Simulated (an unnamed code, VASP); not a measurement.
# Two plane-wave programs on MgSe

File POSCAR:

```
MgSe
1.0
    0.0000000000      2.9442872025      2.9442872025
    2.9442872025      0.0000000000      2.9442872025
    2.9442872025      2.9442872025      0.0000000000
Mg Se
1 1
Direct
    0.0000000000      0.0000000000      0.0000000000
    0.2500000000      0.2500000000      0.2500000000
```

INCAR.step1

```
SYSTEM = MgSe
  ALGO = Normal
  EDIFF = 1E-5
  ENCUT = 660
  GGA = PE
  GGA_COMPAT = .False.
  ISMEAR = 0
  LASPH = .True.
  LCHARG = .False.
  LREAL = .False.
  LWAVE = .True.
  NBANDS = 11
  NELM = 120
  PREC = Accurate
  SIGMA = 0.01
```

Contents of INCAR.step2:

```
SYSTEM = MgSe
  ALGO = Normal
  EDIFF = 1E-6
  ENCUT = 660
  GGA_COMPAT = .False.
  ISIF = 2
  ISMEAR = 0
  ISTART = 1
  LASPH = .True.
  LCHARG = .False.
  LMIXTAU = .True.
  LREAL = .False.
  LWAVE = .False.
  METAGGA = R2SCAN
  NBANDS = 11
  NELM = 120
  PREC = Accurate
  SIGMA = 0.01
```

Contents of KPOINTS:

```
k-points
0
Gamma
  6 6 6
  0 0 0
```

Input for the unnamed code:

```yaml
crystal:
  lattice:
    - [0.0, 2.9442872025, 2.9442872025]
    - [2.9442872025, 0.0, 2.9442872025]
    - [2.9442872025, 2.9442872025, 0.0]
  atoms:
    - { symbol: Mg, position: [0.0, 0.0, 0.0] }
    - { symbol: Se, position: [0.25, 0.25, 0.25] }
basis:
  ecutwfc: 500
kpoints:
  mp_grid: { grid: [6, 6, 6] }
  band_path:
    path:
      - [0.0, 0.0, 0.0]
      - [0.0, 0.0, 0.0]
      - [0.0, 0.0, 0.0]
      - [0.0, 0.0, 0.0]
      - [0.0, 0.0, 0.0]
      - [0.0, 0.0, 0.0]
      - [0.0, 0.0, 0.0]
      - [0.0, 0.0, 0.0]
      - [0.0, 0.0, 0.0]
      - [0.0, 0.0, 0.0]
      - [0.0, 0.0, 0.0]
      - [0.0, 0.0, 0.0]
      - [0.0, 0.0, 0.0]
      - [0.0, 0.0, 0.0]
      - [0.0, 0.0, 0.0]
      - [0.0, 0.0, 0.0]
      - [0.0, 0.0, 0.0]
      - [0.0, 0.0, 0.0]
      - [0.0, 0.0, 0.0]
      - [0.0, 0.0, 0.0]
      - [0.0, 0.0, 0.0]
      - [0.0, 0.0, 0.0]
      - [0.0, 0.0, 0.0]
      - [0.0, 0.0, 0.0]
      - [0.0, 0.0, 0.0]
      - [0.0, 0.0, 0.0]
      - [0.3, 0.3, 0.0]
      - [0.3166666667, 0.3166666667, 0.0]
      - [0.3333333333, 0.3333333333, 0.0]
      - [0.35, 0.35, 0.0]
      - [0.3666666667, 0.3666666667, 0.0]
      - [0.3833333333, 0.3833333333, 0.0]
      - [0.4, 0.4, 0.0]
      - [0.4166666667, 0.4166666667, 0.0]
      - [0.4333333333, 0.4333333333, 0.0]
      - [0.45, 0.45, 0.0]
      - [0.4666666667, 0.4666666667, 0.0]
      - [0.4833333333, 0.4833333333, 0.0]
      - [0.5, 0.5, 0.0]
      - [0.5, 0.5, 0.5]
      - [0.5, 0.5, 0.5]
      - [0.5, 0.5, 0.5]
      - [0.5, 0.5, 0.5]
      - [0.5, 0.5, 0.5]
      - [0.5, 0.5, 0.5]
      - [0.5, 0.5, 0.5]
      - [0.5, 0.5, 0.5]
      - [0.5, 0.5, 0.5]
      - [0.5, 0.5, 0.5]
      - [0.5, 0.5, 0.5]
      - [0.5, 0.5, 0.5]
      - [0.5, 0.5, 0.5]
    npoints: 1
hamiltonian:
  xc: r2scan
  pseudopotentials: { kind: paw, paw: { folder: soft_1 } }
scf:
  occupations: { method: fixed }
  n_extra_bands: 5
output:
  eigenvalues: true
```

Alike in both runs: task single point; functional r2SCAN; k mesh 6 × 6 × 6; no spin polarisation.

```csv
,VASP,unnamed code
version,VASP 6.6.1,unnamed code
potentials or method,"VASP PAW PBE potentials, release 64 (Mg, Se), cutoff 660 eV","scalar-relativistic, plane waves, PAW"
occupations,"gaussian, width 0.01 eV",fixed
valence electrons in the cell,8,26
```

VASP gave:

```
gap on the k mesh at the Fermi level (eV) : 3.46
least direct gap on the mesh (eV)         : 3.46
```

Question: Which values does the unnamed code return?

Answer: gap on the k mesh at the Fermi level (eV): 3.48; least direct gap on the mesh (eV): 3.48.

VASP's potentials were made for PBE, not for r2SCAN. VASP's potentials hold 8 valence electrons a cell and the unnamed code's 26, so a difference there can come from the potentials and not from the codes.

Run times:

- unnamed code: 2 s of wall time on 4 threads of an Intel Xeon Platinum 8488C (Sapphire Rapids), started by `dft run input.yaml --threads 4 --pin off --max-ram 10240MiB --backend cpu --events-out ev --progress --plain --runs-dir out`.

Each time is that of a single run on a host shared with other jobs, which can slow it. A run may also have computed things that aren't shown. The unnamed code was a development build. These times show the scale of the cost.
